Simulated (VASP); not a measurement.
Input of a VASP 6.6.1 run:

The input INCAR:

```
SYSTEM = TaSe2
ALGO = Normal ; DIPOL = 0.5 0.5 0.500
EDIFF = 1E-6 ; ENCUT = 400
GGA = PE ; GGA_COMPAT = .False.
IDIPOL = 3 ; ISIF = 2
ISMEAR = 0 ; LASPH = .True.
LCHARG = .False. ; LDIPOL = .True.
LREAL = .False. ; LWAVE = .False.
NBANDS = 18 ; NELM = 120
NELMDL = -8 ; PREC = Accurate
SIGMA = 0.05
```

File KPOINTS:

```
k-points
0
Gamma
  12 12 1
  0 0 0
```

POSCAR

```
TaSe2
1.0
    3.4372205340      0.0000000000      0.0000000000
   -1.7186102670      2.9767203010      0.0000000000
    0.0000000000      0.0000000000     26.7193582510
Se Ta
2 1
Direct
    0.6666666667      0.3333333333      0.4371302429
    0.6666666667      0.3333333333      0.5628697571
    0.3333333333      0.6666666667      0.5000000000
```

Potentials or basis: VASP PAW PBE potentials, release 64 (Se, Ta_pv).

The run is started by

```console
$ cat potpaw_PBE.64/Se/POTCAR potpaw_PBE.64/Ta_pv/POTCAR > POTCAR
$ mpirun -np 1 vasp_std > vasp.out
```

(1) Estimate the largest force.

(2) Estimate the band gap on the k mesh.

Answers

(1) 0.136 eV/Å.

(2) zero (an odd number of electrons rules out a gap without spin polarisation).

Caveat: spin-orbit coupling is left out, which moves the levels of the heavy elements; an odd number of electrons without spin polarisation forces a metal; a magnetic or distorted state may lie lower.

The PBE single point behind this (3 atoms in its input) took 96 s of wall time on one MPI rank of Intel Xeon 8481C. The host was shared with other jobs.
